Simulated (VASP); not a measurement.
# NbAs in VASP: notebook

NbAs is run at these levels: PBE; tasks: single point.

Program: VASP 6.6.1. These are calculated values, not measurements. Logs are shortened: lines on timing, memory, paths and dates and some standing lists are left out, and cuts for length are marked.

### 1 The cell of the first run

The typed cell holds 4 atoms: a = 6.370 Å, b = 6.369 Å, c = 6.370 Å, α = 148.37°, β = 148.36°, γ = 45.35°.

### 2 Single point, PBE

File INCAR:

```
PREC = Accurate
ENCUT = 500
EDIFF = 1E-6
ISMEAR = 0
SIGMA = 0.1
LREAL = F
LASPH = T
NELM = 120
ALGO = Normal
ISIF = 2
LWAVE = F
LCHARG = F
GGA = PE
NBANDS = 26
GGA_COMPAT = F
```

File KPOINTS:

```
Automatic mesh
0
Gamma
  6 6 8
```

File POSCAR:

```
NbAs
1.0
   -1.7323473530      1.6787817627      5.8960536401
    1.7605825362     -1.7739073965      5.8584937291
    1.7116462402      1.7943131982     -5.8675355415
Nb As
2 2
Direct
   -0.0157800279      0.0117372849     -0.0041580397
    0.7342864079      0.2618936015      0.4960296412
    0.4023730502      0.4298426250     -0.0041720297
    0.1524597378      0.6799446981      0.4960064821
```

Potentials or basis: VASP PAW PBE potentials, release 64 (Nb_sv, As).

Command:

```sh
$ cat potpaw_PBE.64/Nb_sv/POTCAR potpaw_PBE.64/As/POTCAR > POTCAR
$ mpirun -np 1 vasp_std > vasp.out
```

OUTCAR:

```text
PREC = Accurate
   ENCUT = 500
   EDIFF = 1E-6
   ISMEAR = 0
   LREAL = F
   LASPH = T
   NELM = 120
   ISIF = 2
   GGA = PE

 ion  position               nearest neighbor table
   1  0.984  0.012  0.996-   4 2.63   4 2.63   3 2.64   3 2.64   3 2.64   3 2.64
   2  0.734  0.262  0.496-   3 2.63   3 2.63   4 2.64   4 2.64   4 2.64   4 2.64
   3  0.402  0.430  0.996-   2 2.63   2 2.63   1 2.64   1 2.64   1 2.64   1 2.64
   4  0.152  0.680  0.496-   1 2.63   1 2.63   2 2.64   2 2.64   2 2.64   2 2.64

  LATTYP: Found a triclinic cell.
 ALAT       =     3.4732737332
 B/A-ratio  =     1.4139412491
 C/A-ratio  =     1.8341375693
 COS(alpha) =     0.0000132261
 COS(beta)  =     0.2727323808
 COS(gamma) =     0.7071687688

  Lattice vectors:

 A1 = (   0.0207011128,  -3.4730949609,  -0.0285180986)
 A2 = (  -3.4515276636,  -3.4935007626,  -0.0194762862)
 A3 = (   1.7323473530,  -1.6787817627,  -5.8960536401)

Analysis of symmetry for initial positions (statically):
=====================================================================
 Subroutine PRICEL returns:
 Original cell was already a primitive cell.

 Routine SETGRP: Setting up the symmetry group for a
 triclinic supercell.

 Subroutine GETGRP returns: Found  1 space group operations
 (whereof  1 operations were pure point group operations)
 out of a pool of  2 trial point group operations.

The static configuration has the point symmetry C_1 .

Analysis of symmetry for dynamics (positions and initial velocities):
=====================================================================
 Subroutine PRICEL returns:
 Original cell was already a primitive cell.

 Routine SETGRP: Setting up the symmetry group for a
 triclinic supercell.

 Subroutine GETGRP returns: Found  1 space group operations
 (whereof  1 operations were pure point group operations)
 out of a pool of  2 trial point group operations.

The dynamic configuration has the point symmetry C_1 .

 Subroutine INISYM returns: Found  1 space group operations
 (whereof  1 operations are pure point group operations),
 and found     1 'primitive' translations

----------------------------------------------------------------------------------------

                                     Primitive cell

  volume of cell :      70.8839

  direct lattice vectors                    reciprocal lattice vectors
[... 89 lines left out ...]
   ENCUT  =  500.0 eV  36.75 Ry    6.06 a.u.  11.61 11.61 11.61*2*pi/ulx,y,z
   NELM   =    120;   NELMIN=  2; NELMDL= -5     # of ELM steps
   EDIFF  = 0.1E-05   stopping-criterion for ELM
   LREAL  =      F    real-space projection
   EDIFFG = 0.1E-04   stopping-criterion for IOM
   NSW    =      0    number of steps for IOM
   IBRION =     -1    ionic relax: 0-MD 1-quasi-New 2-CG
   NFREE  =      0    steps in history (QN), initial steepest desc. (CG)
   ISIF   =      2    stress and relaxation
   ISYM   =      2    0-nonsym 1-usesym 2-fastsym
   POTIM  = 0.5000    time-step for ionic-motion
   TEBEG  =    0.0;   TEEND  =   0.0 temperature during run
   PSTRESS=    0.0 pullay stress
   NELECT =      36.0000    total number of electrons
   NUPDOWN=      -1.0000    fix difference up-down
   EMIN   =  10.00;   EMAX   =-10.00  energy-range for DOS
   EFERMI =   0.00;   METHOD = LEGACY
   ISMEAR =     0;   SIGMA  =   0.10  broadening in eV -4-tet -1-fermi 0-gaus
   EFERMI_NEDOS =   21; number of points for ismear=-14 and -15
   IALGO  =     38    algorithm
   IMIX   =      4    mixing-type and parameters
     AMIX     =   0.40;   BMIX     =  1.00
     AMIX_MAG =   1.60;   BMIX_MAG =  1.00
  volume/ion in A,a.u.               =      17.72       119.59
  Fermi-wavevector in a.u.,A,eV,Ry     =   1.306150  2.468266 23.211923  1.706028
  Thomas-Fermi vector in A             =   2.436971
   LORBIT       =      0    0 simple, 1 ext, 2 COOP (PROOUT), +10 PAW based schemes
   GGA     = PE    functional components
   LHFCALC =     F    Hartree Fock is set to
   AEXX    =    0.0000 exact exchange contribution
   IVDW    =     0    specifies the selected vdW correction
   LEPSILON=     F    determine dielectric tensor
   LRPA    =     F    only Hartree local field effects (RPA)
 non-spin polarized calculation
 Gauss-broadening in eV      SIGMA  =   0.10
  energy-cutoff  :      500.00
  volume of cell :       70.88
 maximum number of plane-waves:      1820
 NGX is ok and might be reduce to    48

 number of electron      36.0000000 magnetization

 Free energy of the ion-electron system (eV)
  ---------------------------------------------------
  ext. energy  EPLUGINS =         0.00000000
  ---------------------------------------------------
  free energy    TOTEN  =       -32.53400346 eV

  energy without entropy =      -32.53251293  energy(sigma->0) =      -32.53325820

 E-fermi :   9.3999     XC(G=0): -11.7587

 val. band max:        9.3295944060   @ k =   0.5000   0.0000   0.5000
 cond. band min:       9.4654353455   @ k =   0.0000   0.5000   0.0000
 fundamental gap:      0.1358409395
 Fermi energy:         9.3998820303

 k-point     1 :       0.0000    0.0000    0.0000
  band No.  band energies     occupation
      1     -45.7614      2.00000
      2     -45.7355      2.00000
      3     -21.9530      2.00000
      4     -21.8632      2.00000
      5     -21.8625      2.00000
      6     -21.7171      2.00000
[... 685 lines left out ...]
     25      13.8245      0.00000
     26      14.9008      0.00000

 [... further k-points ...]

------------------------ aborting loop because EDIFF is reached ----------------------------------------

  FORCE on cell =-STRESS in cart. coord.  units (eV):
  Direction    XX          YY          ZZ          XY          YZ          ZX
  --------------------------------------------------------------------------------------
  -------------------------------------------------------------------------------------
  Total        0.0226277      0.0054884     -0.0167794     -0.0005561     -0.0038290      0.0080576
  in kB        0.5114495      0.1240526     -0.3792616     -0.0125691     -0.0865462      0.1821239
  external PRESSURE =       0.0854135 kB  Pullay stress =       0.0000000 kB

 VOLUME and BASIS-vectors are now :
 -----------------------------------------------------------------------------
  energy-cutoff  :      500.00
  volume of cell :       70.88
      direct lattice vectors                 reciprocal lattice vectors
    -1.732347353  1.678781763  5.896053640    -0.001460246  0.287201262  0.087401190
     1.760582536 -1.773907397  5.858493729     0.288213186  0.001024938  0.084389446
     1.711646240  1.794313198 -5.867535541     0.286301710  0.289620510  0.001656087

 POSITION                                       TOTAL-FORCE (eV/Angst)
 -----------------------------------------------------------------------------------
      0.02018      3.41832      0.02864        -0.000492      0.000681     -0.005367
      0.03807      1.65816      2.95322        -0.000047     -0.000099     -0.006211
      1.76423      1.69982     -0.95241         0.000973     -0.000717      0.005433
      1.78197     -0.06022      1.97203        -0.000433      0.000136      0.006145
 -----------------------------------------------------------------------------------
    total drift:                                0.000052     -0.000018     -0.000035

  FREE ENERGIE OF THE ION-ELECTRON SYSTEM (eV)
  ---------------------------------------------------
  free  energy   TOTEN  =       -32.5340034648 eV

  energy  without entropy=      -32.5325129315  energy(sigma->0) =      -32.53325820
```

It took 14 min on 1 thread of Oxide Virtual Turin-like, shared host; peak memory 0.43 GiB.

Results:

- Free energy: -32.5340 eV
- Pressure: 0.0 GPa
- Largest force: 0.006 eV/Å
- Band gap on the k mesh: 0.14 eV

Forces on the atoms (eV/Å):
```
Nb   0.000  0.001 -0.005
Nb   0.000  0.000 -0.006
As   0.001 -0.001  0.005
As   0.000  0.000  0.006
```

Levels at points of the mesh, in eV from the valence-band top:
```tsv
k point	band 14	band 15	band 16	band 17	band 18	band 19	band 20	band 21	band 22	band 23
(0.00, 0.00, 0.00)	-2.09	-1.92	-1.57	-1.28	-1.28	0.76	1.31	2.46	2.99	2.99
(0.50, 0.00, 0.00)	-3.04	-2.13	-1.71	-1.28	0.00	0.14	1.24	2.15	2.30	2.77
(0.00, 0.50, 0.00)	-3.05	-2.14	-1.71	-1.28	0.00	0.14	1.24	2.16	2.30	2.77
(0.50, 0.50, 0.00)	-4.50	-2.69	-2.69	-0.51	-0.51	2.43	2.43	2.68	2.68	3.53
(0.00, 0.00, 0.50)	-4.50	-2.69	-2.69	-0.52	-0.51	2.43	2.43	2.68	2.68	3.53
(0.50, 0.00, 0.50)	-3.05	-2.14	-1.70	-1.28	0.00	0.14	1.24	2.16	2.30	2.77
(0.00, 0.50, 0.50)	-3.04	-2.13	-1.71	-1.28	0.00	0.14	1.24	2.15	2.30	2.77
(0.50, 0.50, 0.50)	-2.51	-2.36	-2.36	-0.47	-0.46	1.02	1.02	1.97	1.97	3.17
```

### 3 Single point, PBE

File INCAR:

```
SYSTEM = NbAs
  PREC = Accurate
  ENCUT = 500
  EDIFF = 1E-6
  ISMEAR = -1
  SIGMA = 0.15
  LREAL = .False.
  LASPH = .True.
  NELM = 120
  ALGO = Normal
  ISIF = 2
  LWAVE = .False.
  LCHARG = .False.
  GGA = PE
  NBANDS = 26
  GGA_COMPAT = .False.
```

File KPOINTS:

```
regular mesh
0
Gamma
  16 16 16
  0 0 0
```

File POSCAR:

```
NbAs
1.0
   -1.7324039202      1.6787735274      5.8969299455
    1.7621149746     -1.7745218473      5.8599752312
    1.7118798645      1.7951167809     -5.8685866913
Nb As
2 2
Direct
   -0.0157489455      0.0117708149     -0.0040734865
    0.7342510545      0.2617708149      0.4959265135
    0.4024185295      0.4299382899     -0.0040734865
    0.1524185295      0.6799382899      0.4959265135
```

Potentials or basis: VASP PAW PBE potentials, release 64 (Nb_sv, As).

Command:

```sh
$ cat potpaw_PBE.64/Nb_sv/POTCAR potpaw_PBE.64/As/POTCAR > POTCAR
$ mpirun -np 1 vasp_std > vasp.out
```

It took 40 min on 1 thread of Oxide Virtual Turin-like, shared host; peak memory 0.68 GiB.

The run converged. Its results:

- Free energy: -32.5649 eV
- Pressure: 0.0 GPa
- Band gap on the k mesh: zero (filled and empty bands touch)

Levels at points of the mesh, in eV from the Fermi level:
```tsv
k point	band 15	band 16	band 17	band 18	band 19	band 20	band 21	band 22
(0.00, 0.00, 0.00)	-1.98	-1.62	-1.34	-1.34	0.70	1.25	2.40	2.93
(0.50, 0.00, 0.00)	-2.20	-1.76	-1.34	-0.06	0.08	1.18	2.09	2.24
(0.50, 0.50, 0.00)	-2.75	-2.75	-0.58	-0.58	2.37	2.37	2.62	2.62
(0.50, 0.50, 0.50)	-2.42	-2.42	-0.53	-0.53	0.96	0.96	1.91	1.91
```
